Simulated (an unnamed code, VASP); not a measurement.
Al3Cu in VASP and in the unnamed code

INCAR

```
SYSTEM = Al3Cu
ALGO     = Fast           ! electronic algorithm
EDIFF    = 1E-6           ! SCF threshold, eV
ENCUT    = 520            ! plane-wave cutoff, eV
GGA      = CA             ! functional
ISIF     = 2              ! what is computed and relaxed
ISMEAR   = 0              ! smearing method
LASPH    = .TRUE.         ! aspherical terms in the spheres
LCHARG   = .FALSE.        ! write CHGCAR
LREAL    = .FALSE.        ! projectors in reciprocal space
LWAVE    = .FALSE.        ! write WAVECAR
NBANDS   = 18             ! bands
NELM     = 60             ! most SCF steps
PREC     = Accurate       ! precision mode
SIGMA    = 0.15           ! smearing width, eV
```

File KPOINTS:

```
k-points
0
G
  12 12 12
  0 0 0
```

The input POSCAR:

```
Al3Cu
1.0
    3.7438711215      0.0000000000      0.0000000000
    0.0000000000      3.7438711215      0.0000000000
    0.0000000000      0.0000000000      3.9778630666
Al Cu
3 1
Direct
    0.0000000000      0.5000000000      0.5000000000
    0.5000000000      0.0000000000      0.5000000000
    0.5000000000      0.5000000000      0.0000000000
    0.0000000000      0.0000000000      0.0000000000
```

Input for the unnamed code:

```yaml
crystal:
  lattice:
    - [3.7438711215, 0.0, 0.0]
    - [0.0, 3.7438711215, 0.0]
    - [0.0, 0.0, 3.9778630666]
  atoms:
    - { symbol: Al, position: [0.0, 0.5, 0.5] }
    - { symbol: Al, position: [0.5, 0.0, 0.5] }
    - { symbol: Al, position: [0.5, 0.5, 0.0] }
    - { symbol: Cu, position: [0.0, 0.0, 0.0] }
basis:
  ecutwfc: 520.0
kpoints:
  mp_grid: { grid: [12, 12, 12] }
hamiltonian:
  xc: lda
  pseudopotentials: { kind: paw, paw: { folder: soft_1 } }
scf:
  occupations: { method: gaussian, width: 0.15 }
output:
  forces: true
  stress: true
  eigenvalues: true
```

Alike in both runs: task single point; functional LDA; k mesh 12 × 12 × 12; occupations gaussian, width 0.15 eV; no spin polarisation.

|  | VASP | unnamed code |
| --- | --- | --- |
| version | VASP 6.6.1 | unnamed code |
| potentials or method | VASP PAW LDA potentials, release 64 (Al, Cu), cutoff 520 eV | scalar-relativistic, plane waves, PAW |
| valence electrons in the cell | 20 | 28 |

|  | VASP | unnamed code | unnamed code less VASP |
| --- | --- | --- | --- |
| gap on the k mesh at the Fermi level (eV) | none | none | - |
| pressure (GPa) | 3.7 | 3.2 | -0.52 |
| traceless stress, the component that is largest in VASP (GPa) | -5.18 | -5.14 | +0.033 |

LDA's correlation is that of Perdew and Zunger in VASP and of Perdew and Wang (1992) in the unnamed code. A gap of «none» marks a metal or a gap that the smearing closes. VASP's potentials hold 20 valence electrons a cell and the unnamed code's 28, so a difference there can come from the potentials and not from the codes.

How long it took:

- unnamed code: 16 s of wall time on 2 threads of an Arm Neoverse N1, started by `dft run input.yaml --threads 2 --pin off --max-ram 4096MiB --backend cpu --events-out ev --progress --plain --runs-dir out`.

Each time is that of a single run on a host shared with other jobs, which can slow it. A run may also have computed things that aren't shown. The unnamed code was a development build.
